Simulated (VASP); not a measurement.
# Ti (P6/mmm) in VASP: further runs

Ti is run at these levels: PBE, RPBE; tasks: single point.

Everything below comes from runs of VASP 6.6.1. Logs are shortened: lines on timing, memory, paths and dates and some standing lists are left out, and cuts for length are marked.

## 1. The cell of the first run

It takes space group P6/mmm (No. 191, hexagonal). The conventional cell has a = 4.472 Å, b = 4.472 Å, c = 3.058 Å, α = 90.00°, β = 90.00°, γ = 120.00°. Within 4.0 Å of Ti (site symmetry 6/mmm) lie 14 Ti at 3.00 to 3.06 Å. Ti (site symmetry -6m2) has 11 Ti at 2.58 to 3.06 Å within 3.4 Å.

This isn't the form of Ti at room conditions, which is hcp.

## 2. Single point, PBE

The input, INCAR:

```
PREC = Accurate ; ENCUT = 520
EDIFF = 1E-6 ; ISMEAR = 0
SIGMA = 0.15 ; LREAL = False
LASPH = True ; NELM = 100
ALGO = Fast ; ISIF = 2
LWAVE = False ; LCHARG = True
GGA = PE ; LELF = True
LVHAR = True ; NBANDS = 25
```

The input, KPOINTS:

```
regular mesh
0
Gamma
  12 12 14
```

The input, POSCAR:

```
Ti
1.0
    4.4723000000      0.0000000000      0.0000000000
   -2.2361500000      3.8731254133      0.0000000000
    0.0000000000      0.0000000000      3.0583000000
Ti
3
Direct
    0.0000000000      0.0000000000      0.0000000000
    0.3333333333      0.6666666667      0.5000000000
    0.6666666667      0.3333333333      0.5000000000
```

Potentials or basis: VASP PAW PBE potentials, release 64 (Ti_sv).

Command:

```sh
$ cat potpaw_PBE.64/Ti_sv/POTCAR > POTCAR
$ mpirun -np 1 vasp_std > vasp.out
```

OUTCAR:

```text
PREC = Accurate
   ENCUT = 520
   EDIFF = 1E-6
   ISMEAR = 0
   LREAL = False
   LASPH = True
   NELM = 100
   ISIF = 2
   GGA = PE

 ion  position               nearest neighbor table
   1  0.000  0.000  0.000-
   2  0.333  0.667  0.500-   3 2.58   3 2.58   3 2.58
   3  0.667  0.333  0.500-   2 2.58   2 2.58   2 2.58

  LATTYP: Found a hexagonal cell.
 ALAT       =     4.4723000000
 C/A-ratio  =     0.6838315855

  Lattice vectors:

 A1 = (   4.4723000000,   0.0000000000,   0.0000000000)
 A2 = (  -2.2361500000,   3.8731254133,   0.0000000000)
 A3 = (   0.0000000000,   0.0000000000,   3.0583000000)

Analysis of symmetry for initial positions (statically):
=====================================================================
 Subroutine PRICEL returns:
 Original cell was already a primitive cell.

 Routine SETGRP: Setting up the symmetry group for a
 hexagonal supercell.

 Subroutine GETGRP returns: Found 24 space group operations
 (whereof 24 operations were pure point group operations)
 out of a pool of 24 trial point group operations.

The static configuration has the point symmetry D_6h.

Analysis of symmetry for dynamics (positions and initial velocities):
=====================================================================
 Subroutine PRICEL returns:
 Original cell was already a primitive cell.

 Routine SETGRP: Setting up the symmetry group for a
 hexagonal supercell.

 Subroutine GETGRP returns: Found 24 space group operations
 (whereof 24 operations were pure point group operations)
 out of a pool of 24 trial point group operations.

The dynamic configuration has the point symmetry D_6h.

 Subroutine INISYM returns: Found 24 space group operations
 (whereof 24 operations are pure point group operations),
 and found     1 'primitive' translations

----------------------------------------------------------------------------------------

                                     Primitive cell

  volume of cell :      52.9752

  direct lattice vectors                    reciprocal lattice vectors
     4.472300000  0.000000000  0.000000000     0.223598596  0.129094709  0.000000000
    -2.236150000  3.873125413  0.000000000     0.000000000  0.258189419  0.000000000
     0.000000000  0.000000000  3.058300000     0.000000000  0.000000000  0.326979041

  length of vectors
     4.472300000  4.472300000  3.058300000     0.258189419  0.258189419  0.326979041

  position of ions in fractional coordinates (direct lattice)
     0.000000000  0.000000000  0.000000000
     0.333333333  0.666666667  0.500000000
     0.666666667  0.333333333  0.500000000

  ion indices of the primitive-cell ions
   primitive index   ion index
                 1           1
                 2           2
                 3           3

----------------------------------------------------------------------------------------

 KPOINTS: regular mesh

Automatic generation of k-mesh.
 Grid dimensions read from file:
 generate k-points for:   12   12   14

 Generating k-lattice:

  Cartesian coordinates                     Fractional coordinates (reciprocal lattice)
     0.018633216  0.010757892  0.000000000     0.083333333 -0.000000000  0.000000000
     0.000000000  0.021515785  0.000000000     0.000000000  0.083333333  0.000000000
     0.000000000  0.000000000  0.023355646     0.000000000  0.000000000  0.071428571

  Length of vectors
     0.021515785  0.021515785  0.023355646

  Shift w.r.t. Gamma in fractional coordinates (k-lattice)
     0.000000000  0.000000000  0.000000000

 Subroutine IBZKPT returns following result:
 ===========================================

 Found    152 irreducible k-points:

 Following reciprocal coordinates:
            Coordinates               Weight
  0.000000  0.000000  0.000000      1.000000
  0.083333  0.000000  0.000000      6.000000
  0.166667  0.000000  0.000000      6.000000
  0.250000  0.000000  0.000000      6.000000
  0.333333  0.000000  0.000000      6.000000
  0.416667  0.000000  0.000000      6.000000
[... 16 lines left out ...]
  0.250000  0.000000  0.071429     12.000000
  0.333333  0.000000  0.071429     12.000000
 [... further k-points ...]
   k-points           NKPTS =    152   k-points in BZ     NKDIM =    152   number of bands    NBANDS=     25
   number of dos      NEDOS =    301   number of ions     NIONS =      3
   total plane-waves  NPLWV =  31104
   dimension x,y,z NGX =    36 NGY =   36 NGZ =   24
   dimension x,y,z NGXF=    72 NGYF=   72 NGZF=   48
   ions per type =               3
   NGX,Y,Z   is equivalent  to a cutoff of  13.38, 13.38, 13.05 a.u.
   NGXF,Y,Z  is equivalent  to a cutoff of  26.76, 26.76, 26.09 a.u.
 SYSTEM =  unknown system
   PREC   = accura    normal or accurate (medium, high low for compatibility)
   ISTART =      0    job   : 0-new  1-cont  2-samecut
   ICHARG =      2    charge: 1-file 2-atom 10-const
   ISPIN  =      1    spin polarized calculation?
   LNONCOLLINEAR =      F non collinear calculations
   LSORBIT =      F    spin-orbit coupling
   LASPH  =      T    aspherical Exc in radial PAW
   ENCUT  =  520.0 eV  38.22 Ry    6.18 a.u.   8.32  8.32  5.69*2*pi/ulx,y,z
   NELM   =    100;   NELMIN=  2; NELMDL= -5     # of ELM steps
   EDIFF  = 0.1E-05   stopping-criterion for ELM
   LREAL  =      F    real-space projection
   EDIFFG = 0.1E-04   stopping-criterion for IOM
   NSW    =      0    number of steps for IOM
   IBRION =     -1    ionic relax: 0-MD 1-quasi-New 2-CG
   NFREE  =      0    steps in history (QN), initial steepest desc. (CG)
   ISIF   =      2    stress and relaxation
   ISYM   =      2    0-nonsym 1-usesym 2-fastsym
   POTIM  = 0.5000    time-step for ionic-motion
   TEBEG  =    0.0;   TEEND  =   0.0 temperature during run
   PSTRESS=    0.0 pullay stress
   NELECT =      36.0000    total number of electrons
   NUPDOWN=      -1.0000    fix difference up-down
   EMIN   =  10.00;   EMAX   =-10.00  energy-range for DOS
   EFERMI =   0.00;   METHOD = LEGACY
   ISMEAR =     0;   SIGMA  =   0.15  broadening in eV -4-tet -1-fermi 0-gaus
   EFERMI_NEDOS =   21; number of points for ismear=-14 and -15
   IALGO  =     68    algorithm
   IMIX   =      4    mixing-type and parameters
     AMIX     =   0.40;   BMIX     =  1.00
     AMIX_MAG =   1.60;   BMIX_MAG =  1.00
  volume/ion in A,a.u.               =      17.66       119.16
  Fermi-wavevector in a.u.,A,eV,Ry     =   1.439300  2.719884 28.185637  2.071586
  Thomas-Fermi vector in A             =   2.558171
   LORBIT       =      0    0 simple, 1 ext, 2 COOP (PROOUT), +10 PAW based schemes
   GGA     = PE    functional components
   LHFCALC =     F    Hartree Fock is set to
   AEXX    =    0.0000 exact exchange contribution
   IVDW    =     0    specifies the selected vdW correction
   LEPSILON=     F    determine dielectric tensor
   LRPA    =     F    only Hartree local field effects (RPA)
 non-spin polarized calculation
 RMM-DIIS sequential band-by-band and
 Gauss-broadening in eV      SIGMA  =   0.15
  energy-cutoff  :      520.00
  volume of cell :       52.98
 maximum number of plane-waves:      1450
 NGX is ok and might be reduce to    36

 number of electron      36.0000020 magnetization

 Free energy of the ion-electron system (eV)
  ---------------------------------------------------
  ext. energy  EPLUGINS =         0.00000000
  ---------------------------------------------------
  free energy    TOTEN  =       -23.33558932 eV

  energy without entropy =      -23.29906272  energy(sigma->0) =      -23.31732602

 E-fermi :   8.1041     XC(G=0): -11.4056

 val. band max:        8.1035087403   @ k =   0.1667   0.0000   0.0000
 cond. band min:       8.1062804817   @ k =   0.1667   0.0833   0.0000
 fundamental gap:      0.0027717414
 Fermi energy:         8.1041443527

 k-point     1 :       0.0000    0.0000    0.0000
  band No.  band energies     occupation
      1     -48.9365      2.00000
      2     -48.6077      2.00000
      3     -48.3929      2.00000
      4     -25.2418      2.00000
      5     -25.2418      2.00000
      6     -25.1116      2.00000
[... 17 lines left out ...]
     24       9.4159      0.00000
     25       9.4203      0.00000

 k-point     2 :       0.0833    0.0000    0.0000
  band No.  band energies     occupation
      1     -48.9358      2.00000
      2     -48.6050      2.00000
      3     -48.3964      2.00000
      4     -25.2598      2.00000
      5     -25.2560      2.00000
      6     -25.0949      2.00000
[... 17 lines left out ...]
     24       9.4897      0.00000
     25       9.6785      0.00000

 k-point     3 :       0.1667    0.0000    0.0000
  band No.  band energies     occupation
      1     -48.9339      2.00000
      2     -48.5972      2.00000
      3     -48.4064      2.00000
      4     -25.2963      2.00000
      5     -25.2743      2.00000
      6     -25.0621      2.00000
[... 17 lines left out ...]
     24       9.7026      0.00000
     25       9.9900      0.00000

 k-point     4 :       0.2500    0.0000    0.0000
  band No.  band energies     occupation
      1     -48.9314      2.00000
      2     -48.5846      2.00000
      3     -48.4220      2.00000
      4     -25.3335      2.00000
      5     -25.2765      2.00000
      6     -25.0300      2.00000
[... 17 lines left out ...]
     24       9.9772      0.00000
     25      10.3388      0.00000
[... 477 lines left out ...]
 k-point    22 :       0.1667    0.0000    0.0714
  band No.  band energies     occupation
      1     -48.9325      2.00000
      2     -48.5965      2.00000
      3     -48.4054      2.00000
      4     -25.2919      2.00000
      5     -25.2713      2.00000
      6     -25.0627      2.00000
[... 17 lines left out ...]
     24       9.6598      0.00000
     25      10.1282      0.00000

 k-point    23 :       0.2500    0.0000    0.0714
  band No.  band energies     occupation
      1     -48.9301      2.00000
      2     -48.5838      2.00000
      3     -48.4210      2.00000
      4     -25.3283      2.00000
      5     -25.2742      2.00000
      6     -25.0318      2.00000
[... 17 lines left out ...]
     24       9.9326      0.00000
     25      10.4522      0.00000

 k-point    24 :       0.3333    0.0000    0.0714
  band No.  band energies     occupation
      1     -48.9278      2.00000
      2     -48.5675      2.00000
      3     -48.4400      2.00000
      4     -25.3581      2.00000
      5     -25.2600      2.00000
      6     -25.0077      2.00000
[... 17 lines left out ...]
     24      10.2334      0.00000
     25      10.2963      0.00000

 [... further k-points ...]
[... 5 lines left out ...]
  --------------------------------------------------------------------------------------
  -------------------------------------------------------------------------------------
  Total        0.6623523      0.6623523     -4.5056649      0.0000000      0.0000000      0.0000000
  in kB       20.0321271     20.0321271   -136.2689461      0.0000000      0.0000000      0.0000000
  external PRESSURE =     -32.0682306 kB  Pullay stress =       0.0000000 kB

 VOLUME and BASIS-vectors are now :
 -----------------------------------------------------------------------------
  energy-cutoff  :      520.00
  volume of cell :       52.98
      direct lattice vectors                 reciprocal lattice vectors
     4.472300000  0.000000000  0.000000000     0.223598596  0.129094709  0.000000000
    -2.236150000  3.873125413  0.000000000     0.000000000  0.258189419  0.000000000
     0.000000000  0.000000000  3.058300000     0.000000000  0.000000000  0.326979041

 POSITION                                       TOTAL-FORCE (eV/Angst)
 -----------------------------------------------------------------------------------
      0.00000      0.00000      0.00000        -0.000000      0.000000     -0.000000
     -0.00000      2.58208      1.52915         0.000000     -0.000000      0.000000
      2.23615      1.29104      1.52915        -0.000000      0.000000     -0.000000
 -----------------------------------------------------------------------------------
    total drift:                                0.000000      0.000000     -0.000000

  FREE ENERGIE OF THE ION-ELECTRON SYSTEM (eV)
  ---------------------------------------------------
  free  energy   TOTEN  =       -23.3355893223 eV

  energy  without entropy=      -23.2990627244  energy(sigma->0) =      -23.31732602
```

Run time: 4.5 min. Hardware: 1 thread of Intel Xeon 6975P-C (Granite Rapids), shared host; peak memory 0.28 GiB.

Results:

```yaml
Free_energy: -23.3356 eV
Pressure: -3.2 GPa
Band_gap_on_the_k_mesh: zero (bands 18 and 19 overlap by 0.57 eV)
```

Caveat: the stress differs along the axes, from -14 to 2 GPa.

## 3. Single point, PBE

This run uses another cell than the first one, of 17.78 Å³/atom.

The input, INCAR:

```
SYSTEM = Ti
ALGO     = Fast           ! electronic algorithm
EDIFF    = 1E-6           ! SCF threshold, eV
ENCUT    = 520            ! plane-wave cutoff, eV
GGA      = PE             ! functional
ISIF     = 2              ! what is computed and relaxed
ISMEAR   = 0              ! smearing method
LASPH    = .True.         ! aspherical terms in the spheres
LCHARG   = .False.        ! write CHGCAR
LREAL    = .False.        ! projectors in reciprocal space
LWAVE    = .False.        ! write WAVECAR
NBANDS   = 25             ! bands
NELM     = 60             ! most SCF steps
PREC     = Accurate       ! precision mode
SIGMA    = 0.15           ! smearing width, eV
```

The input, KPOINTS:

```
k-points
0
Gamma
  12 12 14
  0 0 0
```

The input, POSCAR:

```
Ti
1.0
    4.4875000000      0.0000000000      0.0000000000
   -2.2437500000      3.8862889995      0.0000000000
    0.0000000000      0.0000000000      3.0583000000
Ti
3
Direct
    0.0000000000      0.0000000000      0.0000000000
    0.3333333333      0.6666666667      0.5000000000
    0.6666666667      0.3333333333      0.5000000000
```

Potentials or basis: VASP PAW PBE potentials, release 64 (Ti_sv).

Command:

```sh
$ cat potpaw_PBE.64/Ti_sv/POTCAR > POTCAR
$ mpirun -np 1 vasp_std > vasp.out
```

OUTCAR:

```text
SYSTEM = Ti
   EDIFF = 1E-6
   ENCUT = 520
   GGA = PE
   ISIF = 2
   ISMEAR = 0
   LASPH = .True.
   LREAL = .False.
   NELM = 60
   PREC = Accurate

 ion  position               nearest neighbor table
   1  0.000  0.000  0.000-
   2  0.333  0.667  0.500-   3 2.59   3 2.59   3 2.59
   3  0.667  0.333  0.500-   2 2.59   2 2.59   2 2.59

  LATTYP: Found a hexagonal cell.
 ALAT       =     4.4875000000
 C/A-ratio  =     0.6815153203

  Lattice vectors:

 A1 = (   4.4875000000,   0.0000000000,   0.0000000000)
 A2 = (  -2.2437500000,   3.8862889995,   0.0000000000)
 A3 = (   0.0000000000,   0.0000000000,   3.0583000000)

Analysis of symmetry for initial positions (statically):
=====================================================================
 Subroutine PRICEL returns:
 Original cell was already a primitive cell.

 Routine SETGRP: Setting up the symmetry group for a
 hexagonal supercell.

 Subroutine GETGRP returns: Found 24 space group operations
[... 157 lines left out ...]
   NGX = 17   NGY = 17   NGZ = 11

 number of electron      36.0000022 magnetization

 Free energy of the ion-electron system (eV)
  ---------------------------------------------------
  ext. energy  EPLUGINS =         0.00000000
  ---------------------------------------------------
  free energy    TOTEN  =       -23.33943415 eV

  energy without entropy =      -23.30272818  energy(sigma->0) =      -23.32108116

 E-fermi :   8.0328     XC(G=0): -11.3745

 val. band max:        8.0326243126   @ k =   0.4167   0.0833   0.0000
 cond. band min:       8.0348777315   @ k =   0.4167   0.0833   0.0714
 fundamental gap:      0.0022534190
 Fermi energy:         8.0328256455

 k-point     1 :       0.0000    0.0000    0.0000
  band No.  band energies     occupation
      1     -49.0186      2.00000
      2     -48.6906      2.00000
      3     -48.4832      2.00000
      4     -25.3218      2.00000
      5     -25.3218      2.00000
      6     -25.1855      2.00000
[... 661 lines left out ...]
     24      10.1392      0.00000
     25      10.2172      0.00000

 [... further k-points ...]
[... 5 lines left out ...]
  --------------------------------------------------------------------------------------
  -------------------------------------------------------------------------------------
  Total        0.4002061      0.4002061     -4.6122584      0.0000000      0.0000000     -0.0000000
  in kB       12.0219421     12.0219421   -138.5493757      0.0000000      0.0000000     -0.0000000
  external PRESSURE =     -38.1684971 kB  Pullay stress =       0.0000000 kB

 VOLUME and BASIS-vectors are now :
 -----------------------------------------------------------------------------
  energy-cutoff  :      520.00
  volume of cell :       53.34
      direct lattice vectors                 reciprocal lattice vectors
     4.487500000  0.000000000  0.000000000     0.222841226  0.128657442  0.000000000
    -2.243750000  3.886289000  0.000000000     0.000000000  0.257314883  0.000000000
     0.000000000  0.000000000  3.058300000     0.000000000  0.000000000  0.326979041

 POSITION                                       TOTAL-FORCE (eV/Angst)
 -----------------------------------------------------------------------------------
      0.00000      0.00000      0.00000        -0.000000      0.000000      0.000000
     -0.00000      2.59086      1.52915        -0.000000     -0.000000      0.000000
      2.24375      1.29543      1.52915         0.000000      0.000000      0.000000
 -----------------------------------------------------------------------------------
    total drift:                                0.000000      0.000000     -0.000000

  FREE ENERGIE OF THE ION-ELECTRON SYSTEM (eV)
  ---------------------------------------------------
  free  energy   TOTEN  =       -23.3394341467 eV

  energy  without entropy=      -23.3027281799  energy(sigma->0) =      -23.32108116
```

OSZICAR:

```text
N       E                     dE             d eps       ncg     rms          rms(c)
DAV:   1     0.432476358838E+03    0.43248E+03   -0.18681E+04  7600   0.178E+03
DAV:   2     0.225216757918E+02   -0.40995E+03   -0.40343E+03  7717   0.514E+02
DAV:   3    -0.226626800750E+02   -0.45184E+02   -0.44174E+02 14039   0.148E+02
[... 39 lines left out ...]
RMM:  43    -0.233394332024E+02   -0.47782E-06   -0.14310E-05  7389   0.147E-02    0.190E-02
RMM:  44    -0.233394335328E+02   -0.33045E-06   -0.12576E-05  7653   0.148E-02    0.157E-02
RMM:  45    -0.233394337934E+02   -0.26059E-06   -0.11471E-05  7413   0.143E-02    0.124E-02
RMM:  46    -0.233394339302E+02   -0.13681E-06   -0.10819E-05  7601   0.150E-02    0.812E-03
RMM:  47    -0.233394341467E+02   -0.21647E-06   -0.94273E-06  7164   0.134E-02
   1 F= -.23339434E+02 E0= -.23321081E+02  d E =-.367060E-01
```

Wall time 4.3 min (1 thread of Intel Xeon 6975P-C (Granite Rapids), shared host); peak memory 0.28 GiB.

What came out:

| Quantity | Value |
| --- | --- |
| Free energy | -23.3394 eV |
| Pressure | -3.8 GPa |
| Band gap on the k mesh | zero (bands 18 and 19 overlap by 0.58 eV) |

Stress tensor (GPa, compression positive):
```
  1.20   0.00   0.00
  0.00   1.20   0.00
  0.00   0.00 -13.85
```

Caveat: the stress differs along the axes, from -14 to 1 GPa.

(Part 1 of 2 ends here.)
